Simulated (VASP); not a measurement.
# Na15S8 (a cell with a defect) in VASP: notebook

The runs below take Na15S8 (a cell with a defect) through electric field gradients, with PBE, r2SCAN.

Program: VASP 6.6.1. These are calculated values, not measurements. Logs are shortened: lines on timing, memory, paths and dates and some standing lists are left out, and cuts for length are marked.

### Step 1. The cell of the first run

The cell holds a defect, 23 atoms: a = 9.190 Å, b = 9.190 Å, c = 9.190 Å, α = 60.00°, β = 60.00°, γ = 60.00°.

### Step 2. Electric field gradients, PBE (atoms taken out)

Input file INCAR:

```
PREC = Accurate
ENCUT = 520
EDIFF = 1E-8
ISMEAR = -1
SIGMA = 0.01
LREAL = Auto
LASPH = True
NELM = 100
ALGO = Normal
ISIF = 2
LWAVE = False
LCHARG = False
GGA = PE
LEFG = True
NELECT = 154.0
NBANDS = 94
```

Input file KPOINTS:

```
regular mesh
0
Gamma
  3 3 3
```

Input file POSCAR:

```
Na15S8
1.0
    0.0000000000      6.4983089786      6.4983089786
    6.4983089786      0.0000000000      6.4983089786
    6.4983089786      6.4983089786      0.0000000000
Na S
15 8
Direct
    0.1250000000      0.1250000000      0.6250000000
    0.1250000000      0.6250000000      0.1250000000
    0.1250000000      0.6250000000      0.6250000000
    0.6250000000      0.1250000000      0.1250000000
    0.6250000000      0.1250000000      0.6250000000
    0.6250000000      0.6250000000      0.1250000000
    0.6250000000      0.6250000000      0.6250000000
    0.3750000000      0.3750000000      0.3750000000
    0.3750000000      0.3750000000      0.8750000000
    0.3750000000      0.8750000000      0.3750000000
    0.3750000000      0.8750000000      0.8750000000
    0.8750000000      0.3750000000      0.3750000000
    0.8750000000      0.3750000000      0.8750000000
    0.8750000000      0.8750000000      0.3750000000
    0.8750000000      0.8750000000      0.8750000000
    0.0000000000      0.0000000000      0.0000000000
    0.0000000000      0.0000000000      0.5000000000
    0.0000000000      0.5000000000      0.0000000000
    0.0000000000      0.5000000000      0.5000000000
    0.5000000000      0.0000000000      0.0000000000
    0.5000000000      0.0000000000      0.5000000000
    0.5000000000      0.5000000000      0.0000000000
    0.5000000000      0.5000000000      0.5000000000
```

Potentials or basis: VASP PAW PBE potentials, release 64 (Na_pv, S).

Command:

```sh
$ cat potpaw_PBE.64/Na_pv/POTCAR potpaw_PBE.64/S/POTCAR > POTCAR
$ mpirun -np 1 vasp_std > vasp.out
```

OUTCAR:

```text
PREC = Accurate
   ENCUT = 520
   EDIFF = 1E-8
   ISMEAR = -1
   LREAL = Auto
   LASPH = True
   NELM = 100
   ISIF = 2
   GGA = PE
   NELECT = 154.0

 ion  position               nearest neighbor table
   1  0.125  0.125  0.625-
   2  0.125  0.625  0.125-
   3  0.125  0.625  0.625-
   4  0.625  0.125  0.125-
   5  0.625  0.125  0.625-
   6  0.625  0.625  0.125-
[... 15 lines left out ...]
  22  0.500  0.500  0.000-
  23  0.500  0.500  0.500-

  LATTYP: Found a face centered cubic cell.
 ALAT       =    12.9966179572

  Lattice vectors:

 A1 = (   0.0000000000,   6.4983089786,   6.4983089786)
 A2 = (   6.4983089786,   0.0000000000,   6.4983089786)
 A3 = (   6.4983089786,   6.4983089786,   0.0000000000)

Analysis of symmetry for initial positions (statically):
=====================================================================
 Subroutine PRICEL returns:
 Original cell was already a primitive cell.

 Routine SETGRP: Setting up the symmetry group for a
 face centered cubic supercell.

 Subroutine GETGRP returns: Found 24 space group operations
 (whereof  6 operations were pure point group operations)
 out of a pool of 48 trial point group operations.

The static configuration has the point symmetry C_3v.
 The point group associated with its full space group is T_d .

Analysis of symmetry for dynamics (positions and initial velocities):
=====================================================================
 Subroutine PRICEL returns:
 Original cell was already a primitive cell.

 Routine SETGRP: Setting up the symmetry group for a
 face centered cubic supercell.

 Subroutine GETGRP returns: Found 24 space group operations
 (whereof  6 operations were pure point group operations)
 out of a pool of 48 trial point group operations.

The dynamic configuration has the point symmetry C_3v.
 The point group associated with its full space group is T_d .

 Subroutine INISYM returns: Found 24 space group operations
 (whereof  6 operations are pure point group operations),
 and found     1 'primitive' translations

----------------------------------------------------------------------------------------

                                     Primitive cell

  volume of cell :     548.8214

  direct lattice vectors                    reciprocal lattice vectors
     0.000000000  6.498308979  6.498308979    -0.076943094  0.076943094  0.076943094
     6.498308979  0.000000000  6.498308979     0.076943094 -0.076943094  0.076943094
     6.498308979  6.498308979  0.000000000     0.076943094  0.076943094 -0.076943094

  length of vectors
     9.189996690  9.189996690  9.189996690     0.133269348  0.133269348  0.133269348

  position of ions in fractional coordinates (direct lattice)
     0.125000000  0.125000000  0.625000000
     0.125000000  0.625000000  0.125000000
     0.125000000  0.625000000  0.625000000
     0.625000000  0.125000000  0.125000000
     0.625000000  0.125000000  0.625000000
     0.625000000  0.625000000  0.125000000
[... 15 lines left out ...]
     0.500000000  0.500000000  0.000000000
     0.500000000  0.500000000  0.500000000

  ion indices of the primitive-cell ions
   primitive index   ion index
                 1           1
                 2           2
                 3           3
                 4           4
                 5           5
                 6           6
[... 15 lines left out ...]
                22          22
                23          23

----------------------------------------------------------------------------------------

 KPOINTS: regular mesh

[... 44 lines left out ...]
   ENCUT  =  520.0 eV  38.22 Ry    6.18 a.u.  17.09 17.09 17.09*2*pi/ulx,y,z
   NELM   =    100;   NELMIN=  2; NELMDL= -5     # of ELM steps
   EDIFF  = 0.1E-07   stopping-criterion for ELM
   LREAL  =      T    real-space projection
   EDIFFG = 0.1E-06   stopping-criterion for IOM
   NSW    =      0    number of steps for IOM
   IBRION =     -1    ionic relax: 0-MD 1-quasi-New 2-CG
   NFREE  =      0    steps in history (QN), initial steepest desc. (CG)
   ISIF   =      2    stress and relaxation
   ISYM   =      2    0-nonsym 1-usesym 2-fastsym
   POTIM  = 0.5000    time-step for ionic-motion
   TEBEG  =    0.0;   TEEND  =   0.0 temperature during run
   PSTRESS=    0.0 pullay stress
   NELECT =     154.0000    total number of electrons
   NUPDOWN=      -1.0000    fix difference up-down
   EMIN   =  10.00;   EMAX   =-10.00  energy-range for DOS
   EFERMI =   0.00;   METHOD = LEGACY
   ISMEAR =    -1;   SIGMA  =   0.01  broadening in eV -4-tet -1-fermi 0-gaus
   EFERMI_NEDOS =   21; number of points for ismear=-14 and -15
   IALGO  =     38    algorithm
   IMIX   =      4    mixing-type and parameters
     AMIX     =   0.40;   BMIX     =  1.00
     AMIX_MAG =   1.60;   BMIX_MAG =  1.00
  volume/ion in A,a.u.               =      23.86       161.03
  Fermi-wavevector in a.u.,A,eV,Ry     =   1.071778  2.025366 15.629113  1.148707
  Thomas-Fermi vector in A             =   2.207528
   LORBIT       =      0    0 simple, 1 ext, 2 COOP (PROOUT), +10 PAW based schemes
   GGA     = PE    functional components
   LHFCALC =     F    Hartree Fock is set to
   AEXX    =    0.0000 exact exchange contribution
   IVDW    =     0    specifies the selected vdW correction
   LEPSILON=     F    determine dielectric tensor
   LRPA    =     F    only Hartree local field effects (RPA)
 non-spin polarized calculation
  energy-cutoff  :      520.00
  volume of cell :      548.82
 maximum number of plane-waves:     14809
 NGX is ok and might be reduce to    70
   NGX = 35   NGY = 35   NGZ = 35

 number of electron     153.9999847 magnetization

 Free energy of the ion-electron system (eV)
  ---------------------------------------------------
  ext. energy  EPLUGINS =         0.00000000
  ---------------------------------------------------
  free energy    TOTEN  =       -75.03960439 eV

  energy without entropy =      -75.03960439  energy(sigma->0) =      -75.03960439

 E-fermi :   0.8098     XC(G=0):  -7.7979

 val. band max:        0.5551730695   @ k =   0.0000   0.0000   0.0000
 cond. band min:       2.5925853983   @ k =   0.0000   0.0000   0.0000
 fundamental gap:      2.0374123288
 Fermi energy:         0.8097745806

 k-point     1 :       0.0000    0.0000    0.0000
  band No.  band energies     occupation
      1     -22.6190      2.00000
      2     -22.6190      2.00000
      3     -22.6190      2.00000
      4     -22.6164      2.00000
      5     -22.6164      2.00000
      6     -22.6164      2.00000
[... 357 lines left out ...]
     88       6.4086      0.00000
     89       6.4744      0.00000
 [bands above 89 left out]

------------------------ aborting loop because EDIFF is reached ----------------------------------------

  FORCE on cell =-STRESS in cart. coord.  units (eV):
  Direction    XX          YY          ZZ          XY          YZ          ZX
  --------------------------------------------------------------------------------------
  -------------------------------------------------------------------------------------
  Total        6.9702863      6.9702863      6.9702863     -0.0000000      0.0000000      0.0000000
  in kB       20.3483937     20.3483937     20.3483937     -0.0000000      0.0000000      0.0000000
  external PRESSURE =      20.3483937 kB  Pullay stress =       0.0000000 kB

 VOLUME and BASIS-vectors are now :
 -----------------------------------------------------------------------------
  energy-cutoff  :      520.00
  volume of cell :      548.82
      direct lattice vectors                 reciprocal lattice vectors
     0.000000000  6.498308979  6.498308979    -0.076943094  0.076943094  0.076943094
     6.498308979  0.000000000  6.498308979     0.076943094 -0.076943094  0.076943094
     6.498308979  6.498308979  0.000000000     0.076943094  0.076943094 -0.076943094

 POSITION                                       TOTAL-FORCE (eV/Angst)
 -----------------------------------------------------------------------------------
      4.87373      4.87373      1.62458        -0.000000     -0.000000     -0.191623
      4.87373      1.62458      4.87373        -0.000000     -0.191623     -0.000000
      8.12289      4.87373      4.87373         0.191623     -0.000000     -0.000000
      1.62458      4.87373      4.87373        -0.191623     -0.000000     -0.000000
      4.87373      8.12289      4.87373        -0.000000      0.191623     -0.000000
      4.87373      4.87373      8.12289        -0.000000     -0.000000      0.191623
[... 15 lines left out ...]
      3.24915      3.24915      6.49831        -0.002736     -0.002736      0.002736
      6.49831      6.49831      6.49831         0.002736      0.002736      0.002736
 -----------------------------------------------------------------------------------
    total drift:                                0.000001      0.000001      0.000001

  FREE ENERGIE OF THE ION-ELECTRON SYSTEM (eV)
  ---------------------------------------------------
  free  energy   TOTEN  =       -75.0396043878 eV

  energy  without entropy=      -75.0396043878  energy(sigma->0) =      -75.03960439

 Electric field gradients (V/A^2)
---------------------------------------------------------------------
 ion       V_xx      V_yy      V_zz      V_xy      V_xz      V_yz
---------------------------------------------------------------------
   1       0.294     0.294    -0.588    -1.565    -0.003    -0.003
   2       0.294    -0.588     0.294    -0.003    -1.565    -0.003
   3      -0.587     0.293     0.293    -0.003    -0.003     1.559
   4      -0.588     0.294     0.294    -0.003    -0.003    -1.565
   5       0.293    -0.587     0.293    -0.003     1.559    -0.003
   6       0.293     0.293    -0.587     1.559    -0.003    -0.003
[... 15 lines left out ...]
  22       0.000     0.000    -0.000     3.735    -3.736    -3.736
  23      -0.000    -0.000    -0.000     3.735     3.735     3.735
---------------------------------------------------------------------

 Electric field gradients after diagonalization (V/A^2)
 (convention: |V_zz| > |V_xx| > |V_yy|)
----------------------------------------------------------------------
 ion       V_xx      V_yy      V_zz     asymmetry (V_yy - V_xx)/ V_zz
----------------------------------------------------------------------
   1      -1.271    -0.588     1.859       0.367
   2      -1.271    -0.588     1.859       0.367
   3      -1.266    -0.587     1.853       0.366
   4      -1.271    -0.588     1.859       0.367
   5      -1.266    -0.587     1.853       0.366
   6      -1.266    -0.587     1.853       0.366
[... 15 lines left out ...]
  22      -3.736    -3.735     7.472       0.000
  23      -3.735    -3.735     7.470       0.000
----------------------------------------------------------------------

           NMR quadrupolar parameters

 Cq : quadrupolar parameter    Cq=e*Q*V_zz/h
 eta: asymmetry parameters     (V_yy - V_xx)/ V_zz
 Q  : nuclear electric quadrupole moment in mb (millibarn)
----------------------------------------------------------------------
 ion       Cq(MHz)       eta       Q (mb)
----------------------------------------------------------------------
   1       0.004       0.367       1.000
   2       0.004       0.367       1.000
   3       0.004       0.366       1.000
   4       0.004       0.367       1.000
   5       0.004       0.366       1.000
   6       0.004       0.366       1.000
[... 15 lines left out ...]
  22       0.018       0.000       1.000
  23       0.018       0.000       1.000
----------------------------------------------------------------------
```

Wall time 12 min (1 thread of Intel Xeon Platinum 8275CL at 3.00GHz (Skylake/Cascade Lake), shared host); peak memory 0.72 GiB.

What came out:

| Property | Result |
| --- | --- |
| Free energy | -75.0396 eV |
| Largest force | 0.469 eV/Å |
| Largest electric field gradient by atom | Na +1.9, -0.0 (each value once); S -25.4, +7.5 (each value once) V/Å² |

Forces in eV/Å, atoms in the order of the input:
```
Na   0.000  0.000 -0.192
Na   0.000 -0.192  0.000
Na   0.192  0.000  0.000
Na  -0.192  0.000  0.000
Na   0.000  0.192  0.000
Na   0.000  0.000  0.192
Na   0.000  0.000  0.000
Na   0.000  0.000  0.000
Na   0.000  0.000 -0.469
Na   0.000 -0.469  0.000
Na   0.469  0.000  0.000
Na  -0.469  0.000  0.000
Na   0.000  0.469  0.000
Na   0.000  0.000  0.469
Na   0.000  0.000  0.000
S   -0.195 -0.195 -0.195
S    0.195  0.195 -0.195
S    0.195 -0.195  0.195
S    0.003 -0.003 -0.003
S   -0.195  0.195  0.195
S   -0.003  0.003 -0.003
S   -0.003 -0.003  0.003
S    0.003  0.003  0.003
```

Levels at points of the mesh, in eV from the Fermi level:
```tsv
k point	band 73	band 74	band 75	band 76	band 77	band 78	band 79	band 80	band 81	band 82
(0.00, 0.00, 0.00)	-0.70	-0.70	-0.25	-0.25	-0.25	1.78	3.09	3.09	3.09	4.10
```

Electric field gradients, principal values (V/Å²):
| atom | least | middle | greatest (by size) |
| --- | --- | --- | --- |
| 1 Na | -0.588 | -1.271 | 1.859 |
| 2 Na | -0.588 | -1.271 | 1.859 |
| 3 Na | -0.587 | -1.266 | 1.853 |
| 4 Na | -0.588 | -1.271 | 1.859 |
| 5 Na | -0.587 | -1.266 | 1.853 |
| 6 Na | -0.587 | -1.266 | 1.853 |
| 7 Na | 0.003 | 0.003 | -0.006 |
| 8 Na | 0.003 | 0.003 | -0.006 |
| 9 Na | -0.857 | -1.010 | 1.867 |
| 10 Na | -0.857 | -1.010 | 1.867 |
| 11 Na | -0.863 | -1.010 | 1.873 |
| 12 Na | -0.857 | -1.010 | 1.867 |
| 13 Na | -0.863 | -1.010 | 1.873 |
| 14 Na | -0.863 | -1.010 | 1.873 |
| 15 Na | 0.003 | 0.003 | -0.006 |
| 16 S | 12.703 | 12.703 | -25.406 |
| 17 S | 12.702 | 12.703 | -25.405 |
| 18 S | 12.702 | 12.703 | -25.405 |
| 19 S | -3.735 | -3.736 | 7.472 |
| 20 S | 12.702 | 12.703 | -25.405 |
| 21 S | -3.735 | -3.736 | 7.472 |
| 22 S | -3.735 | -3.736 | 7.472 |
| 23 S | -3.735 | -3.735 | 7.470 |

Caveat: the cell carries a net charge on a neutralising background, which shifts energy and pressure; the cell differs from its parent crystal (atoms taken out); the cell is charged against a uniform background, so pressure and absolute levels hang on convention; without QUAD_EFG the Cq values of the log hold for a quadrupole moment of 1 mb, not for the nuclei.

[end of part 1 of 2]
